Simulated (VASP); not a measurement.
La2O: single point with PBE

La2O:

```
La O
1.0
     4.91688    0.00000    0.00000
    -2.45844    4.25815    0.00000
     0.00000    0.00000    3.11957
La O
2 1
Direct
  0.33333 0.66667 0.50000
  0.66667 0.33333 0.50000
  0.00000 0.00000 0.00000
```

The cell was generated, and may not be a known phase.

```json
{"Program": "VASP 6.6.1", "Task": "single point", "Functional": "PBE", "Potentials or basis": "VASP PAW PBE potentials, release 64 (La, O)", "Cutoff": "600 eV", "k mesh": "5 × 5 × 6", "Occupations": "gaussian, width 0.2 eV", "Spin": "no spin polarisation", "Dipole correction": "no", "Further INCAR settings": "ALGO = Normal; EDIFF = 1e-06; NBANDS = 21"}
```

```json
{"Pressure": "-0.3 GPa", "Band gap on the k mesh": "zero (bands 14 and 15 overlap by 0.92 eV)"}
```

Stress tensor (GPa, compression positive):
```
-0.26  0.00  0.00
 0.00 -0.26  0.00
 0.00  0.00 -0.44
```

Levels at points of the mesh, in eV from the Fermi level:
| k point | band 11 | band 12 | band 13 | band 14 | band 15 | band 16 | band 17 | band 18 |
| --- | --- | --- | --- | --- | --- | --- | --- | --- |
| (0.00, 0.00, 0.00) | -3.08 | -2.16 | -1.40 | 0.31 | 1.06 | 1.27 | 1.30 | 1.30 |
| (0.00, 0.00, 0.50) | -3.13 | -3.13 | -2.37 | -2.37 | 1.23 | 1.37 | 1.47 | 2.11 |

It took 34 s on 1 thread of Intel Xeon 8481C, with other jobs on the host, peak memory 0.23 GiB.

Caveat: spin-orbit coupling is left out, which moves the levels of the heavy elements.
